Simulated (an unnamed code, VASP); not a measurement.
# One calculation of CaSe, two programs

INCAR

```
SYSTEM = CaSe
  ALGO = Normal
  EDIFF = 1E-7
  EDIFFG = -0.01
  ENCUT = 500
  GGA = PE
  GGA_COMPAT = .False.
  IBRION = 2
  ISIF = 3
  ISMEAR = 0
  LASPH = .True.
  LCHARG = .False.
  LREAL = .False.
  LWAVE = .False.
  NELM = 120
  NELMIN = 4
  NSW = 80
  PREC = Accurate
  SIGMA = 0.02
```

Contents of KPOINTS:

```
k-points
0
Gamma
  8 8 8
  0 0 0
```

The input POSCAR:

```
CaSe
1.0
    0.0000000000      3.1545278779      3.1545278779
    3.1545278779      0.0000000000      3.1545278779
    3.1545278779      3.1545278779      0.0000000000
Ca Se
1 1
Direct
    0.0000000000      0.0000000000      0.0000000000
    0.5000000000      0.5000000000      0.5000000000
```

Input for the unnamed code:

```yaml
crystal:
  lattice:
    - [0.0, 3.1545278779, 3.1545278779]
    - [3.1545278779, 0.0, 3.1545278779]
    - [3.1545278779, 3.1545278779, 0.0]
  atoms:
    - { symbol: Ca, position: [0.0, 0.0, 0.0] }
    - { symbol: Se, position: [0.5, 0.5, 0.5] }
basis:
  ecutwfc: 420
kpoints:
  mp_grid: { grid: [8, 8, 8] }
hamiltonian:
  xc: pbe
scf:
  occupations: { method: gaussian, width: 0.02 }
output:
  forces: true
  stress: true
  eigenvalues: true
relax:
  adjacent_minimum: "off"
  f_tol: 0.01
  max_steps: 60
  cell: { stress_tol: 0.1 }
```

Alike in both runs: task relaxation of cell and atoms; functional PBE; k mesh 8 × 8 × 8; occupations gaussian, width 0.02 eV; no spin polarisation.

|  | VASP | unnamed code |
| --- | --- | --- |
| version | VASP 6.6.1 | unnamed code |
| potentials or method | VASP PAW PBE potentials, release 64 (Ca_sv, Se), cutoff 500 eV | scalar-relativistic, plane waves, PAW |
| valence electrons in the cell | 16 | 26 |

```csv
,VASP,unnamed code,unnamed code less VASP
"gap on the k mesh at the Fermi level, each at its own relaxed structure (eV)",2.08,2.08,+0.001
relaxed volume (Å³/atom),26.54,26.44,-0.093
relaxed cell length with the largest relative difference (Å),4.218,4.213,-0.0050
```

VASP's potentials hold 16 valence electrons a cell and the unnamed code's 26, so a difference there can come from the potentials and not from the codes.

Noted on VASP's run: the volume moved by over 15 %.
